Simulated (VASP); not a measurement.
TiC, 2 atoms in the cell. It takes space group Fm-3m (No. 225, cubic). The conventional cell has a = 4.319 Å, b = 4.319 Å, c = 4.319 Å, α = 90.00°, β = 90.00°, γ = 90.00°. Within 2.9 Å of Ti (site symmetry m-3m) lie 6 C at 2.16 Å. C (site symmetry m-3m) has 6 Ti at 2.16 Å within 2.9 Å. 

| Property | Result |
| --- | --- |
| Program | VASP 6.6.1 |
| Task | single point |
| Functional | PBE |
| Potentials or basis | VASP PAW PBE potentials, release 64 (Ti_sv, C) |
| Cutoff | 600 eV |
| k mesh | 13 × 13 × 13 |
| Occupations | fermi-dirac, width 0.15 eV |
| Spin | no spin polarisation |
| Dipole correction | no |
| Further INCAR settings | ALGO = Normal; EDIFF = 1e-06; NBANDS = 15 |

Potentials or basis: VASP PAW PBE potentials, release 64 (Ti_sv, C).

Command:

```sh
$ cat potpaw_PBE.64/Ti_sv/POTCAR potpaw_PBE.64/C/POTCAR > POTCAR
$ mpirun -np 1 vasp_std > vasp.out
```

Hardware: 1 thread of Intel Xeon 8481C, on a shared host.

Problem. Estimate the wall time of this run.

Solution. Wall time 20 s on 1 thread of Intel Xeon 8481C, with other jobs on the host, peak memory 0.16 GiB. Counts: scf iterations 14, k points 84.
